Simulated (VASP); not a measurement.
# Co4Si8H (a cell with a defect) in VASP: single point with PBE

Aim: the single point of Co4Si8H (a cell with a defect) with PBE.

Everything below comes from runs of VASP 6.6.1. Logs are shortened: lines on timing, memory, paths and dates and some standing lists are left out, and cuts for length are marked.

## (1) The cell of the first run

The cell holds a defect, 13 atoms: a = 5.360 Å, b = 5.360 Å, c = 5.360 Å, α = 90.00°, β = 90.00°, γ = 90.00°.

## (2) Single point, PBE

Input file INCAR:

```
ALGO = Normal
EDIFF = 1E-6
ENCUT = 520
GGA = PE
ISIF = 2
ISMEAR = 1
LASPH = T
LCHARG = F
LREAL = F
LWAVE = F
NBANDS = 46
NELM = 60
PREC = Accurate
SIGMA = 0.1
```

Input file KPOINTS:

```
k-points
0
Gamma
  3 3 3
```

Input file POSCAR:

```
Co4Si8H
1.0
    5.3602887400      0.0000000000      0.0000000000
    0.0000000000      5.3602887400      0.0000000000
    0.0000000000      0.0000000000      5.3602887400
Co Si H
4 8 1
Direct
   -0.0158306771      0.0010876280      0.0060295259
   -0.0157431818      0.5058054018      0.5013700064
    0.4838446445     -0.0004529607      0.5000905977
    0.4841976106      0.5043709642      0.0049418980
    0.2054374407      0.2654801017      0.7660994023
    0.2344625562      0.7523527548      0.2531639741
    0.7342102620      0.2524123355      0.2548761953
    0.7339800505      0.7538379360      0.7535131400
    0.2340829125      0.2544639041      0.2550108896
    0.2340411237      0.7551671554      0.7543289543
    0.7633351856      0.2685189306      0.7683278271
    0.7338252081      0.7542384741      0.2540695224
    0.4851947584      0.1960452227      0.6983161135
```

Potentials or basis: VASP PAW PBE potentials, release 64 (Co, Si, H).

Started as:

```bash
$ cat potpaw_PBE.64/Co/POTCAR potpaw_PBE.64/Si/POTCAR potpaw_PBE.64/H/POTCAR > POTCAR
$ mpirun -np 1 vasp_std > vasp.out
```

OUTCAR:

```text
EDIFF = 1E-6
   ENCUT = 520
   GGA = PE
   ISIF = 2
   ISMEAR = 1
   LASPH = T
   LREAL = F
   NELM = 60
   PREC = Accurate

 ion  position               nearest neighbor table
   1  0.984  0.001  0.006-   5 2.25  11 2.25  12 2.31   6 2.31  10 2.31   8 2.32   7 2.32   9 2.33

   2  0.984  0.506  0.501-  11 2.25   5 2.25   6 2.31  12 2.31   9 2.31   7 2.32   8 2.32  10 2.33

   3  0.484  1.000  0.500-  13 1.50  12 2.29   6 2.30   7 2.32  10 2.32   8 2.32   9 2.32   5 2.51
                            11 2.53
   4  0.484  0.504  0.005-   6 2.31  12 2.32   9 2.32   8 2.32  10 2.33   7 2.33  11 2.33   5 2.35

   5  0.205  0.265  0.766-  13 1.59   1 2.25   2 2.25   4 2.35  11 2.37   3 2.51   9 2.63  10 2.63
                            10 2.74   9 2.74  11 2.99
   6  0.234  0.752  0.253-   3 2.30   2 2.31   4 2.31   1 2.31   9 2.67  10 2.67  12 2.68  12 2.68
                            10 2.69   9 2.69
   7  0.734  0.252  0.255-   3 2.32   2 2.32   1 2.32   4 2.33  11 2.61  12 2.67   9 2.68   9 2.68
                            12 2.69  11 2.76
   8  0.734  0.754  0.754-   3 2.32   1 2.32   2 2.32   4 2.32  11 2.61  12 2.68  10 2.68  10 2.68
                            12 2.68  11 2.76
   9  0.234  0.254  0.255-   2 2.31   3 2.32   4 2.32   1 2.33   5 2.63   6 2.67   7 2.68   7 2.68
                             6 2.69   5 2.74
  10  0.234  0.755  0.754-   1 2.31   3 2.32   4 2.33   2 2.33   5 2.63   6 2.67   8 2.68   8 2.68
                             6 2.69   5 2.74
  11  0.763  0.269  0.768-  13 1.59   2 2.25   1 2.25   4 2.33   5 2.37   3 2.53   8 2.61   7 2.61
                             7 2.76   8 2.76   5 2.99
  12  0.734  0.754  0.254-   3 2.29   1 2.31   2 2.31   4 2.32   7 2.67   6 2.68   8 2.68   8 2.68
                             6 2.68   7 2.69
  13  0.485  0.196  0.698-   3 1.50  11 1.59   5 1.59

  LATTYP: Found a simple cubic cell.
 ALAT       =     5.3602887400

  Lattice vectors:

 A1 = (   5.3602887400,   0.0000000000,   0.0000000000)
 A2 = (   0.0000000000,   5.3602887400,   0.0000000000)
 A3 = (   0.0000000000,   0.0000000000,   5.3602887400)

Analysis of symmetry for initial positions (statically):
=====================================================================
 Subroutine PRICEL returns:
 Original cell was already a primitive cell.

 Routine SETGRP: Setting up the symmetry group for a
 simple cubic supercell.

 Subroutine GETGRP returns: Found  1 space group operations
 (whereof  1 operations were pure point group operations)
 out of a pool of 48 trial point group operations.

The static configuration has the point symmetry C_1 .

Analysis of symmetry for dynamics (positions and initial velocities):
=====================================================================
 Subroutine PRICEL returns:
 Original cell was already a primitive cell.

 Routine SETGRP: Setting up the symmetry group for a
 simple cubic supercell.

 Subroutine GETGRP returns: Found  1 space group operations
 (whereof  1 operations were pure point group operations)
 out of a pool of 48 trial point group operations.

The dynamic configuration has the point symmetry C_1 .

 Subroutine INISYM returns: Found  1 space group operations
 (whereof  1 operations are pure point group operations),
 and found     1 'primitive' translations

----------------------------------------------------------------------------------------

                                     Primitive cell

  volume of cell :     154.0155

  direct lattice vectors                    reciprocal lattice vectors
     5.360288740  0.000000000  0.000000000     0.186557114  0.000000000  0.000000000
     0.000000000  5.360288740  0.000000000     0.000000000  0.186557114  0.000000000
     0.000000000  0.000000000  5.360288740     0.000000000  0.000000000  0.186557114

  length of vectors
     5.360288740  5.360288740  5.360288740     0.186557114  0.186557114  0.186557114

  position of ions in fractional coordinates (direct lattice)
     0.984169323  0.001087628  0.006029526
     0.984256818  0.505805402  0.501370006
     0.483844645  0.999547039  0.500090598
     0.484197611  0.504370964  0.004941898
     0.205437441  0.265480102  0.766099402
     0.234462556  0.752352755  0.253163974
     0.734210262  0.252412335  0.254876195
     0.733980051  0.753837936  0.753513140
     0.234082912  0.254463904  0.255010890
     0.234041124  0.755167155  0.754328954
     0.763335186  0.268518931  0.768327827
     0.733825208  0.754238474  0.254069522
     0.485194758  0.196045223  0.698316113

  ion indices of the primitive-cell ions
   primitive index   ion index
                 1           1
                 2           2
                 3           3
                 4           4
                 5           5
                 6           6
                 7           7
                 8           8
                 9           9
                10          10
                11          11
                12          12
                13          13

----------------------------------------------------------------------------------------

 KPOINTS: k-points

Automatic generation of k-mesh.
 Grid dimensions read from file:
 generate k-points for:    3    3    3

 Generating k-lattice:

  Cartesian coordinates                     Fractional coordinates (reciprocal lattice)
     0.062185705  0.000000000  0.000000000     0.333333333  0.000000000  0.000000000
     0.000000000  0.062185705  0.000000000     0.000000000  0.333333333  0.000000000
     0.000000000  0.000000000  0.062185705     0.000000000  0.000000000  0.333333333

  Length of vectors
     0.062185705  0.062185705  0.062185705

  Shift w.r.t. Gamma in fractional coordinates (k-lattice)
     0.000000000  0.000000000  0.000000000

 Subroutine IBZKPT returns following result:
 ===========================================

 Found     14 irreducible k-points:

 Following reciprocal coordinates:
            Coordinates               Weight
  0.000000  0.000000  0.000000      1.000000
  0.333333  0.000000  0.000000      2.000000
  0.000000  0.333333  0.000000      2.000000
  0.000000  0.000000  0.333333      2.000000
  0.333333  0.333333  0.000000      2.000000
  0.000000  0.333333  0.333333      2.000000
  0.333333  0.000000  0.333333      2.000000
 -0.333333  0.333333  0.000000      2.000000
 -0.333333  0.000000  0.333333      2.000000
  0.000000 -0.333333  0.333333      2.000000
  0.333333  0.333333  0.333333      2.000000
 -0.333333  0.333333  0.333333      2.000000
 -0.333333 -0.333333  0.333333      2.000000
  0.333333 -0.333333  0.333333      2.000000
   k-points           NKPTS =     14   k-points in BZ     NKDIM =     14   number of bands    NBANDS=     46
   number of dos      NEDOS =    301   number of ions     NIONS =     13
   total plane-waves  NPLWV =  64000
   dimension x,y,z NGX =    40 NGY =   40 NGZ =   40
   dimension x,y,z NGXF=    80 NGYF=   80 NGZF=   80
   ions per type =               4   8   1
   NGX,Y,Z   is equivalent  to a cutoff of  12.41, 12.41, 12.41 a.u.
   NGXF,Y,Z  is equivalent  to a cutoff of  24.81, 24.81, 24.81 a.u.
 SYSTEM =  unknown system
   PREC   = accura    normal or accurate (medium, high low for compatibility)
   ISTART =      0    job   : 0-new  1-cont  2-samecut
   ICHARG =      2    charge: 1-file 2-atom 10-const
   ISPIN  =      1    spin polarized calculation?
   LNONCOLLINEAR =      F non collinear calculations
   LSORBIT =      F    spin-orbit coupling
   LASPH  =      T    aspherical Exc in radial PAW
   ENCUT  =  520.0 eV  38.22 Ry    6.18 a.u.   9.97  9.97  9.97*2*pi/ulx,y,z
   NELM   =     60;   NELMIN=  2; NELMDL= -5     # of ELM steps
   EDIFF  = 0.1E-05   stopping-criterion for ELM
   LREAL  =      F    real-space projection
   EDIFFG = 0.1E-04   stopping-criterion for IOM
   NSW    =      0    number of steps for IOM
   IBRION =     -1    ionic relax: 0-MD 1-quasi-New 2-CG
   NFREE  =      0    steps in history (QN), initial steepest desc. (CG)
   ISIF   =      2    stress and relaxation
   ISYM   =      2    0-nonsym 1-usesym 2-fastsym
   POTIM  = 0.5000    time-step for ionic-motion
   TEBEG  =    0.0;   TEEND  =   0.0 temperature during run
   PSTRESS=    0.0 pullay stress
   NELECT =      69.0000    total number of electrons
   NUPDOWN=      -1.0000    fix difference up-down
   EMIN   =  10.00;   EMAX   =-10.00  energy-range for DOS
   EFERMI =   0.00;   METHOD = LEGACY
   ISMEAR =     1;   SIGMA  =   0.10  broadening in eV -4-tet -1-fermi 0-gaus
   EFERMI_NEDOS =   21; number of points for ismear=-14 and -15
   IALGO  =     38    algorithm
   IMIX   =      4    mixing-type and parameters
     AMIX     =   0.40;   BMIX     =  1.00
     AMIX_MAG =   1.60;   BMIX_MAG =  1.00
  volume/ion in A,a.u.               =      11.85        79.95
  Fermi-wavevector in a.u.,A,eV,Ry     =   1.252669  2.367201 21.349986  1.569180
  Thomas-Fermi vector in A             =   2.386558
   LORBIT       =      0    0 simple, 1 ext, 2 COOP (PROOUT), +10 PAW based schemes
   GGA     = PE    functional components
   LHFCALC =     F    Hartree Fock is set to
   AEXX    =    0.0000 exact exchange contribution
   IVDW    =     0    specifies the selected vdW correction
   LEPSILON=     F    determine dielectric tensor
   LRPA    =     F    only Hartree local field effects (RPA)
 non-spin polarized calculation
 Methfessel and Paxton  Order N= 1 SIGMA  =   0.10
  energy-cutoff  :      520.00
  volume of cell :      154.02
 maximum number of plane-waves:      4160
   NGX = 19   NGY = 19   NGZ = 19

 number of electron      68.9999999 magnetization

 Free energy of the ion-electron system (eV)
  ---------------------------------------------------
  ext. energy  EPLUGINS =         0.00000000
  ---------------------------------------------------
  free energy    TOTEN  =       -79.28845081 eV

  energy without entropy =      -79.29039239  energy(sigma->0) =      -79.28909800

 E-fermi :  10.4897     XC(G=0): -11.7856

 val. band max:       10.4255939925   @ k =  -0.3333  -0.3333   0.3333
 cond. band min:      10.5186554605   @ k =  -0.3333   0.3333   0.3333
 fundamental gap:      0.0930614680
 Fermi energy:        10.4897474601

 k-point     1 :       0.0000    0.0000    0.0000
  band No.  band energies     occupation
      1      -3.3823      2.00000
      2      -0.0883      2.00000
      3       1.0625      2.00000
      4       1.1379      2.00000
      5       1.7024      2.00000
      6       2.9458      2.00000
[... 38 lines left out ...]
     45      13.5928      0.00000
     46      13.6648      0.00000

 k-point     2 :       0.3333    0.0000    0.0000
  band No.  band energies     occupation
      1      -2.8415      2.00000
      2      -1.2123      2.00000
      3       0.4602      2.00000
      4       1.5660      2.00000
      5       1.9514      2.00000
      6       2.7368      2.00000
[... 38 lines left out ...]
     45      14.5705      0.00000
     46      14.7132      0.00000

 k-point     3 :       0.0000    0.3333    0.0000
  band No.  band energies     occupation
      1      -2.9001      2.00000
      2      -1.1664      2.00000
      3       0.8141      2.00000
      4       1.4849      2.00000
      5       1.9559      2.00000
      6       2.6320      2.00000
[... 528 lines left out ...]
     45      14.4559      0.00000
     46      14.5163      0.00000

 k-point    14 :       0.3333   -0.3333    0.3333
  band No.  band energies     occupation
      1      -1.9944      2.00000
      2      -0.5528      2.00000
      3      -0.1350      2.00000
      4       0.2286      2.00000
      5       1.1384      2.00000
      6       1.5208      2.00000
[... 38 lines left out ...]
     45      14.4583      0.00000
     46      14.5188      0.00000

------------------------ aborting loop because EDIFF is reached ----------------------------------------

  FORCE on cell =-STRESS in cart. coord.  units (eV):
  Direction    XX          YY          ZZ          XY          YZ          ZX
  --------------------------------------------------------------------------------------
  -------------------------------------------------------------------------------------
  Total       10.5562119      2.3242873      2.2870186     -0.1193015     -0.7747179     -0.3840825
  in kB      109.8130946     24.1788606     23.7911659     -1.2410578     -8.0591570     -3.9954944
  external PRESSURE =      52.5943737 kB  Pullay stress =       0.0000000 kB

 VOLUME and BASIS-vectors are now :
 -----------------------------------------------------------------------------
  energy-cutoff  :      520.00
  volume of cell :      154.02
      direct lattice vectors                 reciprocal lattice vectors
     5.360288740  0.000000000  0.000000000     0.186557114  0.000000000  0.000000000
     0.000000000  5.360288740  0.000000000     0.000000000  0.186557114  0.000000000
     0.000000000  0.000000000  5.360288740     0.000000000  0.000000000  0.186557114

 POSITION                                       TOTAL-FORCE (eV/Angst)
 -----------------------------------------------------------------------------------
      5.27543      0.00583      0.03232        -0.003866     -0.016629      0.013122
      5.27590      2.71126      2.68749        -0.006939      0.009054     -0.013154
      2.59355      5.35786      2.68063        -0.006809      0.009532     -0.002525
      2.59544      2.70357      0.02649         0.003252      0.006075     -0.000086
      1.10120      1.42305      4.10651        -0.013754      0.004581     -0.009940
      1.25679      4.03283      1.35703        -0.018424      0.007480     -0.005744
      3.93558      1.35300      1.36621         0.012567      0.014207     -0.017438
      3.93435      4.04079      4.03905         0.021544     -0.006807     -0.003651
      1.25475      1.36400      1.36693        -0.010674     -0.005313     -0.001611
      1.25453      4.04791      4.04342        -0.015900     -0.017478      0.009264
      4.09170      1.43934      4.11846         0.033735      0.008693      0.014196
      3.93352      4.04294      1.36189         0.017250     -0.011965      0.001478
      2.60078      1.05086      3.74318        -0.011982     -0.001430      0.016089
 -----------------------------------------------------------------------------------
    total drift:                               -0.000195     -0.000136     -0.000033

  FREE ENERGIE OF THE ION-ELECTRON SYSTEM (eV)
  ---------------------------------------------------
  free  energy   TOTEN  =       -79.2884508056 eV

  energy  without entropy=      -79.2903923936  energy(sigma->0) =      -79.28909800
```

It took 91 s on 1 thread of AMD EPYC 9R45 (Zen 5), shared host; peak memory 0.24 GiB.

Results:

```
Free energy            : -79.2885 eV
Pressure               : 5.3 GPa
Largest force          : 0.038 eV/Å
Band gap on the k mesh : zero (an odd number of electrons rules out a gap without spin polarisation)
```

Forces in eV/Å, atoms in the order of the input:
```
Co  -0.004 -0.017  0.013
Co  -0.007  0.009 -0.013
Co  -0.007  0.010 -0.003
Co   0.003  0.006  0.000
Si  -0.014  0.005 -0.010
Si  -0.018  0.007 -0.006
Si   0.013  0.014 -0.017
Si   0.022 -0.007 -0.004
Si  -0.011 -0.005 -0.002
Si  -0.016 -0.017  0.009
Si   0.034  0.009  0.014
Si   0.017 -0.012  0.001
H   -0.012 -0.001  0.016
```

Caveat: the k points lie up to 0.39 Å⁻¹ apart, too coarse for converged energies and pressures of a metal; the run has no spin polarisation. Spin polarisation is off, so any magnetic state and its effect on volume and gap are missing.
